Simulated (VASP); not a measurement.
# MgO: single point with LDA

Slab: MgO, a slab with vacuum.

```
Mg O
1.0
     3.37500    0.00000    0.00000
    -1.68750    2.92284    0.00000
     0.00000    0.00000   28.00000
Mg O
1 1
Direct
  0.33333 0.66667 0.50255
  0.66667 0.33333 0.49745
```

```yaml
Program: VASP 6.6.1
Task: single point
Functional: LDA
Potentials_or_basis: VASP PAW LDA potentials, release 64 (Mg, O)
Cutoff: 520 eV
k_mesh: 9 × 9 × 1
Occupations: gaussian, width 0.02 eV
Spin: no spin polarisation
Dipole_correction: yes
Further_INCAR_settings: ALGO = Normal; EDIFF = 1e-06; NBANDS = 11; NELMDL = -8
```

```yaml
Largest_force: 0.813 eV/Å
Band_gap_on_the_k_mesh: 3.01 eV, indirect (least direct gap 3.38 eV)
```

Forces in eV/Å, atoms in the order of the input:
```
Mg   0.000  0.000 -0.813
O    0.000  0.000  0.813
```

Levels at points of the mesh, in eV from the valence-band top:
```csv
k point,band 2,band 3,band 4,band 5,band 6,band 7
"(0.00, 0.00, 0.00)",-0.93,-0.37,-0.37,3.01,5.09,5.47
```

Wall time 37 s on 1 thread of Intel(R) Xeon(R) 6975P-C (Granite Rapids) (shared host), peak memory 0.32 GiB.
